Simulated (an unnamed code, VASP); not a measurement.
## Two plane-wave programs on Tl

Contents of INCAR:

```
SYSTEM = Tl
PREC = Accurate
ENCUT = 520
EDIFF = 1E-6
ISMEAR = 0
SIGMA = 0.15
LREAL = .False.
LASPH = .True.
NELM = 100
ALGO = Fast
ISIF = 2
LWAVE = .False.
LCHARG = .False.
GGA = PE
NBANDS = 20
```

KPOINTS

```
regular mesh
0
Gamma
  18 18 10
  0 0 0
```

The input POSCAR:

```
Tl
1.0
    3.3695983976      0.0000000000      0.0000000000
   -1.6847991988      2.9181578129      0.0000000000
    0.0000000000      0.0000000000      5.5250000000
Tl
2
Direct
    0.3333333333      0.6666666667      0.2500000000
    0.6666666667      0.3333333333      0.7500000000
```

Input for the unnamed code:

```yaml
crystal:
  lattice:
    - [3.3695983976, 0.0, 0.0]
    - [-1.6847991988, 2.9181578129, 0.0]
    - [0.0, 0.0, 5.525]
  atoms:
    - { symbol: Tl, position: [0.3333333333, 0.6666666667, 0.25] }
    - { symbol: Tl, position: [0.6666666667, 0.3333333333, 0.75] }
basis:
  ecutwfc: 420
kpoints:
  mp_grid: { grid: [18, 18, 10] }
hamiltonian:
  xc: pbe
scf:
  occupations: { method: gaussian, width: 0.15 }
output:
  forces: true
  stress: true
  eigenvalues: true
```

Change from the starting cell: strain -0.025 along x and y, +0.000 along z, atoms carried along.

Alike in both runs: task single point; functional PBE; k mesh 18 × 18 × 10; occupations gaussian, width 0.15 eV; no spin polarisation.

|  | VASP | unnamed code |
| --- | --- | --- |
| version | VASP 6.6.1 | unnamed code |
| potentials or method | VASP PAW PBE potentials, release 64 (Tl_d) | scalar-relativistic, plane waves, PAW |
| plane-wave cutoff (eV) | 520 | 420 |
| valence electrons in the cell | 26 | 26 |

```csv
,VASP,unnamed code,unnamed code less VASP
gap on the k mesh at the Fermi level (eV),none,none,-
pressure (GPa),5.6,5.6,+0.06
"traceless stress, the component that is largest in VASP (GPa)",-0.71,-0.71,+0.003
```

A gap of «none» marks a metal or a gap that the smearing closes.

Neither program's run includes spin-orbit coupling.

How long it took:

|  | unnamed code | VASP |
| --- | --- | --- |
| wall time | 13 s | not given |
| run on | 1 thread | 1 core |
| processor | Intel Xeon Platinum 8259CL (Skylake/Cascade Lake) | Intel Xeon 6975P-C (Granite Rapids) |
| launch command | `dft run input.yaml --threads 1 --pin off --max-ram 2560MiB --backend cpu --events-out ev --progress --plain --runs-dir out` | `mpirun -np 1 vasp_std > vasp.out` |

Each time is that of a single run on a host shared with other jobs, which can slow it. A time includes anything else that the run computed. The unnamed code was a development build.
